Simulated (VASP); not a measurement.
Here is a VASP 6.6.1 calculation.

INCAR

```
SYSTEM = AlBP2
ALGO = Normal
EDIFF = 1E-6
ENCUT = 500
GGA = PE
GGA_COMPAT = .FALSE.
ISIF = 2
ISMEAR = 0
LASPH = .TRUE.
LCHARG = .FALSE.
LREAL = .FALSE.
LWAVE = .FALSE.
NBANDS = 16
NELM = 120
PREC = Accurate
SIGMA = 0.1
```

The input KPOINTS:

```
k-points
0
G
  6 6 4
  0 0 0
```

POSCAR

```
AlBP2
1.0
    3.5525033700      0.0000000000      0.0000000000
    0.0000000000      3.5525033700      0.0000000000
    0.0000000000      0.0000000000      5.0239984400
Al B P
1 1 2
Direct
    0.5000000000      0.5000000000      0.5000000000
    0.0000000000      0.0000000000      0.0000000000
    0.0000000000      0.5000000000      0.2500000000
    0.5000000000      0.0000000000      0.7500000000
```

Potentials or basis: VASP PAW PBE potentials, release 64 (Al, B, P).

Launch:

```console
$ cat potpaw_PBE.64/Al/POTCAR potpaw_PBE.64/B/POTCAR potpaw_PBE.64/P/POTCAR > POTCAR
$ mpirun -np 1 vasp_std > vasp.out
```

Q: Estimate the largest force.

A: 4.431 eV/Å.

Q: What does it give for the pressure?

A: 7.6 GPa.

Q: What does it give for the band gap on the k mesh?

A: 0.76 eV (least direct gap 1.45 eV).

Forces on the atoms (eV/Å):
```
Al   0.000  0.000  0.000
B    0.000  0.000  0.000
P    0.000  0.000 -4.431
P    0.000  0.000  4.431
```

Caveat: the cell stands under pressure; semilocal functionals underestimate gaps, and a narrow one can read as zero; forces of over 1 eV/Å act on the atoms, so gaps and moduli don't describe the material at rest. A k mesh can miss the band edges.

Time and hardware: the PBE single point behind this (4 atoms in its input) took 23 s (wall time) on one MPI rank of Intel Xeon 8481C. The host was shared with other jobs, which can slow a run.
